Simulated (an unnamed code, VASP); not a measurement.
**Two plane-wave programs on InO**

```
In O
1.0
     3.45361    0.00000    0.00000
    -1.72681    2.99092    0.00000
     0.00000    0.00000   15.87710
In O
2 2
Cartesian
  1.7268 0.9970 9.3678
  1.7268 0.9970 6.5093
  0.0000 0.0000 10.1593
  0.0000 0.0000 5.7178
```

Alike in both runs: task single point; functional LDA; k mesh 6 × 6 × 1; no spin polarisation.

```csv
,VASP,unnamed code
version,VASP 6.6.1,unnamed code
potentials or method,"VASP PAW LDA potentials, release 64 (In_d, O), cutoff 600 eV","plane waves, PAW"
occupations,"gaussian, width 0.01 eV",fixed
valence electrons in the cell,38,38
```

|  | VASP | unnamed code | unnamed code less VASP |
| --- | --- | --- | --- |
| gap on the k mesh at the Fermi level (eV) | 0.29 | 0.29 | +0.006 |
| rms of the force components (eV/Å) | 0.230 | 0.245 | +0.0150 |

LDA's correlation is that of Perdew and Zunger in VASP and of Perdew and Wang (1992) in the unnamed code. Atom by atom the forces differ by 0.015 eV/Å (rms over components).
